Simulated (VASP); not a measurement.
## AlGaAs2: single point with r2SCAN

Crystal: AlGaAs2.

```
Al Ga As
1.0
     3.62638    0.00000    0.00000
     0.00000    3.62638    0.00000
     0.00000    0.00000    5.10977
Al Ga As
1 1 2
Direct
  0.50000 0.50000 0.50000
  0.00000 0.00000 0.00000
  0.50000 0.00000 0.73908
  0.00000 0.50000 0.26092
```

```yaml
Program: VASP 6.6.1
Task: single point
Functional: r2SCAN
Potentials_or_basis: VASP PAW PBE potentials, release 64 (Al, Ga_d, As)
Cutoff: 550 eV
k_mesh: 6 × 6 × 4
Occupations: gaussian, width 0.1 eV
Spin: no spin polarisation
Dipole_correction: no
Further_INCAR_settings: ALGO = Normal; EDIFF = 1e-06; NBANDS = 21
```

```json
{
 "Pressure": "44.3 GPa",
 "Largest force": "1.317 eV/Å",
 "Band gap on the k mesh": "1.09 eV (least direct gap 1.58 eV)"
}
```

Forces on the atoms (eV/Å):
```
Al   0.000  0.000  0.000
Ga   0.000  0.000  0.000
As   0.000  0.000  1.317
As   0.000  0.000 -1.317
```

Stress tensor (GPa, compression positive):
```
44.83  0.00  0.00
 0.00 44.83  0.00
 0.00  0.00 43.17
```

Levels at points of the mesh, in eV from the valence-band top:
```tsv
k point	band 10	band 11	band 12	band 13	band 14	band 15	band 16	band 17
(0.00, 0.00, 0.00)	-3.55	-0.43	0.00	0.00	1.58	1.95	4.63	4.63
(0.50, 0.00, 0.00)	-4.60	-4.39	-1.67	-1.45	3.65	4.04	6.77	6.86
(0.50, 0.50, 0.00)	-3.51	-3.49	-3.49	-3.47	1.09	1.09	1.21	2.93
(0.00, 0.00, 0.50)	-2.44	-2.44	-2.07	-2.07	2.17	2.71	4.21	4.55
(0.50, 0.00, 0.50)	-1.59	-1.43	-1.32	-1.23	2.46	3.83	4.65	4.79
(0.50, 0.50, 0.50)	-5.27	-4.69	-4.58	-4.58	5.04	5.04	6.34	6.68
```

Wall time 56 s on 1 thread of Intel(R) Xeon(R) 6975P-C (Granite Rapids), on a shared host, peak memory 0.2 GiB.

Caveat: the cell stands under pressure; the PAW data sets were made with another functional, which shifts forces and pressure a little. A k mesh can miss the band edges.
